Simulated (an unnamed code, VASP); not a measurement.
**LuPd: VASP beside the unnamed code**

```
CELL_PARAMETERS angstrom
3.42635 0.00000 0.00000
0.00000 3.42635 0.00000
0.00000 0.00000 3.42635
ATOMIC_POSITIONS crystal
Lu 0.00000 0.00000 0.00000
Pd 0.50000 0.50000 0.50000
```

Change from the starting cell: volume scaled by 1.01.

Alike in both runs: task single point; functional PBEsol; k mesh 10 × 10 × 10; occupations fermi-dirac, width 0.05 eV; no spin polarisation.

|  | VASP | unnamed code |
| --- | --- | --- |
| version | VASP 6.6.1 | unnamed code |
| potentials or method | VASP PAW PBE potentials, release 64 (Lu, Pd), cutoff 520 eV | all-electron LAPW, scalar-relativistic |

|  | VASP | unnamed code | unnamed code less VASP |
| --- | --- | --- | --- |
| pressure (GPa) | -3.0 | -3.2 | -0.20 |

VASP's potentials were made for PBE, not for PBEsol. The unnamed code ran all-electron here, and VASP with PAW potentials.

Neither program's run includes spin-orbit coupling.

How long it took:

- unnamed code: 27 s of wall time on 1 thread of an Intel Xeon Platinum 8488C (Sapphire Rapids), started by `dft run input.yaml --threads 1 --pin off --max-ram 3072MiB --backend cpu --events-out ev --progress --plain --runs-dir out`.

Each run was timed once on a host shared with other jobs, which can slow it. A time includes anything else that the run computed. The unnamed code was a development build. These times show the scale of the cost.
